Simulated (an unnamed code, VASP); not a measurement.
## Al9H: VASP beside the unnamed code

```xyz
10
Lattice="2.8543 0.0000 0.0000 -1.4272 9.7033 0.0000 0.0000 0.0000 21.7903" Properties=species:S:1:pos:R:3 pbc="T T T"
Al    1.4272    0.6297    4.0000
Al    1.4272    3.3179    4.9960
Al    0.0000    5.7962    5.1952
Al    1.4272    8.2746    5.3944
Al    0.0003    1.2395    6.4001
Al   -0.0073    3.9228    7.5233
Al    1.4243    6.4014    7.6799
Al   -0.0084    8.8410    7.8611
Al    1.4323    1.7608    8.7903
H     1.9675    5.3995   12.0603
```

Alike in both runs: task single point; functional PBE; k mesh 9 × 3 × 1; occupations gaussian, width 0.1 eV; no spin polarisation.

|  | VASP | unnamed code |
| --- | --- | --- |
| version | VASP 6.6.1 | unnamed code |
| potentials or method | VASP PAW PBE potentials, release 64 (Al, H) | scalar-relativistic, plane waves, PAW |
| plane-wave cutoff (eV) | 520 | 420 |
| valence electrons in the cell | 28 | 28 |

```csv
,VASP,unnamed code,unnamed code less VASP
gap on the k mesh at the Fermi level (eV),none,none,-
rms of the force components (eV/Å),0.075,0.075,+0.0001
```

Atom by atom the forces differ by 0.001 eV/Å (rms over components). A gap of «none» marks a metal or a gap that the smearing closes.

Time and hardware:

- unnamed code: 19 s of wall time on 1 thread of an Intel Xeon 6975P-C (Granite Rapids), started by `dft run input.yaml --threads 1 --pin off --max-ram 3072MiB --backend cpu --events-out ev --progress --plain --runs-dir out`.

Each time is that of a single run on a host shared with other jobs, which can slow it. A time includes anything else that the run computed. The unnamed code was a development build. These times show the scale of the cost.
